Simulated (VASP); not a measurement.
# TiSi (Cmmm) in VASP: a series of runs

The runs below take TiSi through relaxation of shape and atoms at fixed volume, with PBEsol.

All numbers are computed with VASP 6.6.1; they aren't measurements. Logs are shortened: lines on timing, memory, paths and dates and some standing lists are left out, and cuts for length are marked.

## Step 1: The cell of the first run

Symmetry: Cmmm, No. 65, orthorhombic system. The conventional cell has a = 3.636 Å, b = 4.184 Å, c = 3.827 Å, α = 90.00°, β = 90.00°, γ = 90.00°. Within 3.9 Å of Ti (site symmetry mmm) lie 8 Si at 2.64 to 2.84 Å and 8 Ti at 2.77 to 3.83 Å. Si (site symmetry mmm) has 8 Ti at 2.64 to 2.84 Å and 8 Si at 2.77 to 3.83 Å within 3.9 Å.

## Step 2: Relaxation of shape and atoms at fixed volume, PBEsol (14.56 Å³/atom)

INCAR

```
PREC = Accurate
ENCUT = 500
EDIFF = 1E-7
ISMEAR = 0
SIGMA = 0.1
LREAL = False
LASPH = True
NELM = 120
ALGO = Normal
ISIF = 4
LWAVE = False
LCHARG = False
GGA = PS
IBRION = 2
NSW = 50
EDIFFG = -0.01
GGA_COMPAT = False
NELMIN = 4
```

KPOINTS

```
Automatic mesh
0
Gamma
  10 6 10
```

POSCAR

```
TiSi
1.0
    3.6364454242      0.0000000000      0.0000000000
    0.0000000000      7.6536051655      0.0000000000
    0.0000000000      0.0000000000      4.1839196800
Ti Si
4 4
Direct
    0.0000000000      0.5000000000      0.0507574441
    0.5000000000      0.5000000000      0.5507434942
    0.5000000000      0.0000000000      0.5507465083
    0.0000000000      0.0000000000      0.0507528502
    0.0000000000      0.7499993729      0.5507483870
    0.0000000000      0.2500006271      0.5507483870
    0.5000000000      0.2499997041      0.0507514646
    0.5000000000      0.7500002959      0.0507514646
```

Potentials or basis: VASP PAW PBE potentials, release 64 (Ti_sv, Si).

The run is started by

```
$ cat potpaw_PBE.64/Ti_sv/POTCAR potpaw_PBE.64/Si/POTCAR > POTCAR
$ mpirun -np 1 vasp_std > vasp.out
```

OUTCAR:

```text
PREC = Accurate
   ENCUT = 500
   EDIFF = 1E-7
   ISMEAR = 0
   LREAL = False
   LASPH = True
   NELM = 120
   ISIF = 4
   GGA = PS
   IBRION = 2
   NSW = 50
   EDIFFG = -0.01
   NELMIN = 4

 ion  position               nearest neighbor table
   1  0.000  0.500  0.051-   7 2.64   8 2.64   7 2.64   8 2.64   2 2.77   2 2.77   2 2.77   2 2.77
                             6 2.83   5 2.83   5 2.84   6 2.84
   2  0.500  0.500  0.551-   5 2.64   6 2.64   5 2.64   6 2.64   1 2.77   1 2.77   1 2.77   1 2.77
                             7 2.84   8 2.84   8 2.84   7 2.84
   3  0.500  0.000  0.551-   5 2.64   6 2.64   5 2.64   6 2.64   4 2.77   4 2.77   4 2.77   4 2.77
                             7 2.84   8 2.84   8 2.84   7 2.84
   4  0.000  0.000  0.051-   7 2.64   8 2.64   7 2.64   8 2.64   3 2.77   3 2.77   3 2.77   3 2.77
                             6 2.84   5 2.84   5 2.84   6 2.84
   5  0.000  0.750  0.551-   2 2.64   2 2.64   3 2.64   3 2.64   8 2.77   8 2.77   8 2.77   8 2.77
                             1 2.83   4 2.84   4 2.84   1 2.84
   6  0.000  0.250  0.551-   2 2.64   2 2.64   3 2.64   3 2.64   7 2.77   7 2.77   7 2.77   7 2.77
                             1 2.83   4 2.84   4 2.84   1 2.84
   7  0.500  0.250  0.051-   4 2.64   4 2.64   1 2.64   1 2.64   6 2.77   6 2.77   6 2.77   6 2.77
                             2 2.84   3 2.84   3 2.84   2 2.84
   8  0.500  0.750  0.051-   4 2.64   4 2.64   1 2.64   1 2.64   5 2.77   5 2.77   5 2.77   5 2.77
                             2 2.84   3 2.84   3 2.84   2 2.84
[... 8 lines left out ...]
 A1 = (  -3.6364454242,   0.0000000000,   0.0000000000)
 A2 = (   0.0000000000,   0.0000000000,   4.1839196800)
 A3 = (   0.0000000000,   7.6536051655,   0.0000000000)

Analysis of symmetry for initial positions (statically):
=====================================================================
 Subroutine PRICEL returns following result:

  LATTYP: Found a simple orthorhombic cell.
 ALAT       =     3.6364454242
 B/A-ratio  =     1.0523470412
 C/A-ratio  =     1.1505520342

  Lattice vectors:

 A1 = (   3.6364454242,   0.0000000000,   0.0000000000)
 A2 = (   0.0000000000,   3.8268025827,   0.0000192205)
 A3 = (   0.0000000000,   0.0000000000,   4.1839196800)

   2 primitive cells build up your supercell.

 Routine SETGRP: Setting up the symmetry group for a
 simple orthorhombic supercell.

 Subroutine GETGRP returns: Found  8 space group operations
 (whereof  4 operations were pure point group operations)
 out of a pool of  8 trial point group operations.

The static configuration has the point symmetry C_2v.
 The point group associated with its full space group is D_2h.

[... 139 lines left out ...]
   PSTRESS=    0.0 pullay stress
   NELECT =      64.0000    total number of electrons
   NUPDOWN=      -1.0000    fix difference up-down
   EMIN   =  10.00;   EMAX   =-10.00  energy-range for DOS
   EFERMI =   0.00;   METHOD = LEGACY
   ISMEAR =     0;   SIGMA  =   0.10  broadening in eV -4-tet -1-fermi 0-gaus
   EFERMI_NEDOS =   21; number of points for ismear=-14 and -15
   IALGO  =     38    algorithm
   IMIX   =      4    mixing-type and parameters
     AMIX     =   0.40;   BMIX     =  1.00
     AMIX_MAG =   1.60;   BMIX_MAG =  1.00
  volume/ion in A,a.u.               =      14.56        98.23
  Fermi-wavevector in a.u.,A,eV,Ry     =   1.340991  2.534106 24.466785  1.798258
  Thomas-Fermi vector in A             =   2.469260
   LORBIT       =      0    0 simple, 1 ext, 2 COOP (PROOUT), +10 PAW based schemes
   GGA     = PS    functional components
   LHFCALC =     F    Hartree Fock is set to
   AEXX    =    0.0000 exact exchange contribution
   IVDW    =     0    specifies the selected vdW correction
   LEPSILON=     F    determine dielectric tensor
   LRPA    =     F    only Hartree local field effects (RPA)
 conjugate gradient relaxation of ions
 non-spin polarized calculation
 Gauss-broadening in eV      SIGMA  =   0.10
  energy-cutoff  :      500.00
  volume of cell :      116.45
 maximum number of plane-waves:      2984
 NGX is ok and might be reduce to    28

--------------------------------------- Ionic step        1  -------------------------------------------

 number of electron      64.0000018 magnetization

 Free energy of the ion-electron system (eV)
  ---------------------------------------------------
  ext. energy  EPLUGINS =         0.00000000
  ---------------------------------------------------
  free energy    TOTEN  =       -61.28022414 eV

  energy without entropy =      -61.25725923  energy(sigma->0) =      -61.26874169

------------------------ aborting loop because EDIFF is reached ----------------------------------------

  FORCE on cell =-STRESS in cart. coord.  units (eV):
  Direction    XX          YY          ZZ          XY          YZ          ZX
  --------------------------------------------------------------------------------------
  -------------------------------------------------------------------------------------
  Total       -3.0623797     -3.2901200     -2.5151996      0.0000000      0.0000000      0.0000000
  in kB      -42.1350154    -45.2684744    -34.6064123      0.0000000      0.0000000      0.0000000
  external PRESSURE =     -40.6699674 kB  Pullay stress =       0.0000000 kB
[... 155 lines left out ...]
--------------------------------------- Ionic step        5  -------------------------------------------

 number of electron      64.0000021 magnetization

 Free energy of the ion-electron system (eV)
  ---------------------------------------------------
  ext. energy  EPLUGINS =         0.00000000
  ---------------------------------------------------
  free energy    TOTEN  =       -61.28282751 eV

  energy without entropy =      -61.26042492  energy(sigma->0) =      -61.27162621

 E-fermi :  10.0870     XC(G=0): -11.8583

 val. band max:       10.0850257316   @ k =   0.2000   0.0000   0.3000
 cond. band min:      10.0882174642   @ k =   0.2000   0.1667   0.3000
 fundamental gap:      0.0031917326
 Fermi energy:        10.0870167021

 k-point     1 :       0.0000    0.0000    0.0000
  band No.  band energies     occupation
      1     -46.3726      2.00000
      2     -46.3708      2.00000
      3     -46.2306      2.00000
      4     -46.2292      2.00000
      5     -22.9270      2.00000
      6     -22.9252      2.00000
[... 973 lines left out ...]
     37      12.0605      0.00000
     38      12.0606      0.00000

 [... further k-points ...]

------------------------ aborting loop because EDIFF is reached ----------------------------------------

  FORCE on cell =-STRESS in cart. coord.  units (eV):
  Direction    XX          YY          ZZ          XY          YZ          ZX
  --------------------------------------------------------------------------------------
  -------------------------------------------------------------------------------------
  Total       -2.8392296     -2.7260193     -2.7670331      0.0000000      0.0000000      0.0000000
  in kB      -39.0647123    -37.5070616    -38.0713662      0.0000000      0.0000000      0.0000000
  external PRESSURE =     -38.2143800 kB  Pullay stress =       0.0000000 kB
[... 23 lines left out ...]
  FREE ENERGIE OF THE ION-ELECTRON SYSTEM (eV)
  ---------------------------------------------------
  free  energy   TOTEN  =       -61.2828275051 eV

  energy  without entropy=      -61.2604249210  energy(sigma->0) =      -61.27162621

 reached required accuracy - stopping structural energy minimisation
```

OSZICAR:

```text
N       E                     dE             d eps       ncg     rms          rms(c)
DAV:   1     0.748151588436E+03    0.74815E+03   -0.29271E+04 10944   0.184E+03
DAV:   2     0.372273849011E+02   -0.71092E+03   -0.69586E+03 10950   0.566E+02
[... 44 lines left out ...]
DAV:   1    -0.612833004872E+02   -0.66584E-03   -0.44978E-02 11326   0.192E+00    0.185E-01
DAV:   2    -0.612830282550E+02    0.27223E-03   -0.26150E-03 12576   0.376E-01    0.105E-01
DAV:   3    -0.612828257009E+02    0.20255E-03   -0.48159E-04 15698   0.197E-01    0.136E-02
DAV:   4    -0.612828279030E+02   -0.22022E-05   -0.91114E-05 13734   0.682E-02    0.510E-03
DAV:   5    -0.612828275677E+02    0.33530E-06   -0.33051E-06 16432   0.133E-02    0.316E-03
DAV:   6    -0.612828275051E+02    0.62674E-07   -0.55453E-07 11542   0.487E-03
   5 F= -.61282828E+02 E0= -.61271626E+02  d E =-.192889E-03
```

CONTCAR:

```text
TiSi
   1.00000000000000
     3.6262150468757879    0.0000000000000000    0.0000000000000000
     0.0000000000000000    7.6198706439699864    0.0000000000000000
     0.0000000000000000    0.0000000000000000    4.2142986823809983
  Ti              Si
     4     4
Direct
     0.0000000000000000    0.5000000000000000    0.0507513920082597
     0.5000000000000000    0.5000000000000000    0.5507495462917396
     0.5000000000000000    0.0000000000000000    0.5507525603917420
     0.0000000000000000    0.0000000000000000    0.0507467981082579
     0.0000000000000000    0.7499993728999996    0.5507498107475279
     0.0000000000000000    0.2500006271000004    0.5507498107475279
     0.5000000000000000    0.2499997040999986    0.0507500408524683
     0.5000000000000000    0.7500002959000014    0.0507500408524683

  0.00000000E+00  0.00000000E+00  0.00000000E+00
  0.00000000E+00  0.00000000E+00  0.00000000E+00
  0.00000000E+00  0.00000000E+00  0.00000000E+00
  0.00000000E+00  0.00000000E+00  0.00000000E+00
  0.00000000E+00  0.00000000E+00  0.00000000E+00
  0.00000000E+00  0.00000000E+00  0.00000000E+00
  0.00000000E+00  0.00000000E+00  0.00000000E+00
  0.00000000E+00  0.00000000E+00  0.00000000E+00
```

Run time: 30 min. Hardware: 1 thread of Oxide Virtual Turin-like, shared host; peak memory 0.52 GiB.

Results:

- Free energy: -61.2828 eV
- Energy gained by relaxing: 0.3 meV/atom
- Ionic steps: 5
- Pressure after relaxing: -3.8 GPa
- Band gap on the k mesh: zero (bands 32 and 33 overlap by 1.01 eV)

Step by step:
| step | energy change (eV) | largest force (eV/Å) | pressure (GPa) | volume (Å³) |
| --- | --- | --- | --- | --- |
| 1 | 0.0000 | 0.0003 | -4.07 | 116.45 |
| 2 | -0.0015 | 0.0001 | -3.97 | 116.45 |
| 3 | -0.0024 | 0.0003 | -3.84 | 116.45 |
| 4 | -0.0024 | 0.0003 | -3.83 | 116.45 |
| 5 | -0.0026 | 0.0001 | -3.82 | 116.45 |

Final structure:
```cif
data_structure
_symmetry_space_group_name_H-M 'P 1'
_symmetry_Int_Tables_number 1
_cell_length_a 3.6262
_cell_length_b 7.6199
_cell_length_c 4.2143
_cell_angle_alpha 90.000
_cell_angle_beta 90.000
_cell_angle_gamma 90.000
_cell_volume 116.45
loop_
_atom_site_label
_atom_site_type_symbol
_atom_site_fract_x
_atom_site_fract_y
_atom_site_fract_z
_atom_site_occupancy
Ti1 Ti 0.00000 0.50000 0.05075 1
Ti2 Ti 0.50000 0.50000 0.55075 1
Ti3 Ti 0.50000 0.00000 0.55075 1
Ti4 Ti 0.00000 0.00000 0.05075 1
Si1 Si 0.00000 0.75000 0.55075 1
Si2 Si 0.00000 0.25000 0.55075 1
Si3 Si 0.50000 0.25000 0.05075 1
Si4 Si 0.50000 0.75000 0.05075 1
```

Levels at points of the mesh, in eV from the Fermi level:
```
           k point  band 30  band 31  band 32  band 33  band 34  band 35
(0.00, 0.00, 0.00)    -1.14    -0.89    -0.84    -0.33     0.54     0.66
(0.50, 0.00, 0.00)    -2.19    -0.34    -0.34     0.02     0.02     0.62
(0.00, 0.50, 0.00)    -1.00    -0.15    -0.15     0.53     0.53     0.53
(0.50, 0.50, 0.00)    -1.58    -1.58    -1.58     0.22     0.22     0.22
(0.00, 0.00, 0.50)    -0.75     0.58     0.58     0.59     0.59     0.81
(0.50, 0.00, 0.50)    -1.73    -0.84    -0.84     1.37     1.37     1.66
(0.00, 0.50, 0.50)    -0.58    -0.58    -0.58     0.74     0.74     0.74
(0.50, 0.50, 0.50)    -1.03    -1.03    -1.03     1.72     1.72     1.72
```

Caveat: the PAW data sets were made with another functional, which shifts forces and pressure a little.

## Step 3: Relaxation of shape and atoms at fixed volume, PBEsol (14.98 Å³/atom)

This run uses another cell than the first one, of 14.98 Å³/atom.

INCAR

```
ALGO = Normal
EDIFF = 1E-7
EDIFFG = -0.01
ENCUT = 500
GGA = PS
GGA_COMPAT = F
IBRION = 2
ISIF = 4
ISMEAR = 0
LASPH = T
LCHARG = F
LREAL = F
LWAVE = F
NELM = 120
NELMIN = 4
NSW = 50
PREC = Accurate
SIGMA = 0.1
```

KPOINTS

```
k-points
0
Gamma
  10 6 10
```

POSCAR

```
TiSi
1.0
    3.6577261199      0.0000000000      0.0000000000
    0.0000000000      7.6932341598      0.0000000000
    0.0000000000      0.0000000000      4.2586796498
Ti Si
4 4
Direct
    0.0000000000      0.5000000000      0.0507500000
    0.5000000000      0.5000000000      0.5507500000
    0.5000000000      0.0000000000      0.5507500000
    0.0000000000      0.0000000000      0.0507500000
    0.0000000000      0.7500000000      0.5507500000
    0.0000000000      0.2500000000      0.5507500000
    0.5000000000      0.2500000000      0.0507500000
    0.5000000000      0.7500000000      0.0507500000
```

Potentials or basis: VASP PAW PBE potentials, release 64 (Ti_sv, Si).

The run is started by

```
$ cat potpaw_PBE.64/Ti_sv/POTCAR potpaw_PBE.64/Si/POTCAR > POTCAR
$ mpirun -np 1 vasp_std > vasp.out
```

Wall time 26 min (1 thread of Oxide Virtual Turin-like, shared host); peak memory 0.52 GiB.

The run converged. Its results:

| Quantity | Value |
| --- | --- |
| Free energy | -61.1674 eV |
| Energy gained by relaxing | 0.3 meV/atom |
| Ionic steps | 3 |
| Pressure after relaxing | -7.1 GPa |
| Band gap on the k mesh | zero (bands 32 and 33 overlap by 0.91 eV) |

Stress tensor (GPa, compression positive):
```
-7.23  0.00  0.00
 0.00 -7.08  0.00
 0.00  0.00 -7.09
```

Step by step:
```
step  energy change (eV)  largest force (eV/Å)  pressure (GPa)  volume (Å³)
   1              0.0000                0.0000           -7.34       119.84
   2             -0.0014                0.0000           -7.25       119.84
   3             -0.0020                0.0000           -7.14       119.84
```

Final structure:
```xyz
8
Lattice="3.6530 0.0000 0.0000 0.0000 7.6598 0.0000 0.0000 0.0000 4.2828" Properties=species:S:1:pos:R:3 pbc="T T T"
Ti    0.0000    3.8299    0.2174
Ti    1.8265    3.8299    2.3587
Ti    1.8265    0.0000    2.3587
Ti    0.0000    0.0000    0.2174
Si    0.0000    5.7449    2.3587
Si    0.0000    1.9150    2.3587
Si    1.8265    1.9150    0.2174
Si    1.8265    5.7449    0.2174
```

Levels at points of the mesh, in eV from the Fermi level:
| k point | band 29 | band 30 | band 31 | band 32 | band 33 | band 34 | band 35 | band 36 |
| --- | --- | --- | --- | --- | --- | --- | --- | --- |
| (0.00, 0.00, 0.00) | -1.23 | -1.06 | -0.81 | -0.77 | -0.26 | 0.58 | 0.58 | 1.61 |
| (0.50, 0.00, 0.00) | -2.17 | -2.17 | -0.39 | -0.39 | 0.00 | 0.00 | 0.64 | 0.64 |
| (0.00, 0.50, 0.00) | -0.92 | -0.92 | -0.09 | -0.09 | 0.52 | 0.52 | 0.54 | 0.54 |
| (0.50, 0.50, 0.00) | -1.58 | -1.58 | -1.58 | -1.58 | 0.22 | 0.22 | 0.22 | 0.22 |
| (0.00, 0.00, 0.50) | -0.70 | -0.70 | 0.50 | 0.50 | 0.60 | 0.60 | 0.77 | 0.77 |
| (0.50, 0.00, 0.50) | -1.70 | -1.70 | -0.82 | -0.82 | 1.37 | 1.37 | 1.63 | 1.63 |
| (0.00, 0.50, 0.50) | -0.51 | -0.51 | -0.51 | -0.51 | 0.71 | 0.71 | 0.72 | 0.73 |
| (0.50, 0.50, 0.50) | -1.00 | -1.00 | -1.00 | -1.00 | 1.69 | 1.69 | 1.69 | 1.69 |

Caveat: the PAW data sets were made with another functional, which shifts forces and pressure a little.
